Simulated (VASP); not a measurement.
Wanted: the native input for a VASP 6.6.1 run.

```
Task                   : single point
Functional             : r2SCAN
Potentials or basis    : VASP PAW PBE potentials, release 64 (Cd, Se)
Cutoff                 : 520 eV
k mesh                 : 12 × 12 × 4
Occupations            : gaussian, width 0.01 eV
Spin                   : no spin polarisation
Dipole correction      : no
Further INCAR settings : ALGO = Normal; EDIFF = 1e-06; NBANDS = 26
```

Crystal: CdSe.

```xyz
4
Lattice="4.3407 -0.0434 0.0000 -2.2080 3.7809 0.0000 0.0000 0.0000 7.0766" Properties=species:S:1:pos:R:3 pbc="T T T"
Cd   -0.0301    2.5056   -0.0033
Cd    2.1628    1.2318    3.5350
Se    0.0015    2.5067    2.6570
Se    2.1313    1.2307    6.1953
```

This cell differs from its parent crystal: shear xy strain -2.0%.

One way to write it, as run:

POSCAR

```
CdSe
1.0
    4.3407236660     -0.0434072366      0.0000000000
   -2.2079536027      3.7808805839      0.0000000000
    0.0000000000      0.0000000000      7.0766459791
Cd Se
2 2
Direct
    0.3321115734      0.6665256187     -0.0004631248
    0.6678884266      0.3334743813      0.4995368752
    0.3395684902      0.6669046341      0.3754631248
    0.6604315098      0.3330953659      0.8754631248
```

INCAR.step1

```
SYSTEM = CdSe
PREC = Accurate
ENCUT = 520
ISMEAR = 0
SIGMA = 0.01
LREAL = .FALSE.
LASPH = .TRUE.
NELM = 60
NBANDS = 26
GGA = PE
ALGO = Normal
EDIFF = 1E-4
LWAVE = .TRUE.
LCHARG = .FALSE.
```

INCAR.step2

```
SYSTEM = CdSe
PREC = Accurate
ENCUT = 520
EDIFF = 1E-6
ISMEAR = 0
SIGMA = 0.01
LREAL = .FALSE.
LASPH = .TRUE.
NELM = 60
ALGO = Normal
ISIF = 2
LWAVE = .FALSE.
LCHARG = .FALSE.
METAGGA = R2SCAN
LMIXTAU = .TRUE.
NBANDS = 26
ISTART = 1
```

KPOINTS

```
regular mesh
0
G
  12 12 4
  0 0 0
```

Potentials or basis: VASP PAW PBE potentials, release 64 (Cd, Se).

Command:

```console
$ cat potpaw_PBE.64/Cd/POTCAR potpaw_PBE.64/Se/POTCAR > POTCAR
$ cp INCAR.step1 INCAR
$ mpirun -np 1 vasp_std > vasp.out
$ cp INCAR.step2 INCAR
$ mpirun -np 1 vasp_std > vasp.out
```

It gave:

- Pressure: 0.2 GPa
- Band gap on the k mesh: 1.06 eV

Caveat: the cell differs from its parent crystal (shear xy strain -2.0%); the PAW data sets were made with another functional, which shifts forces and pressure a little.

Run time: 43 min on 1 thread of Oxide Virtual Turin-like Processor (shared host), peak memory 0.65 GiB.
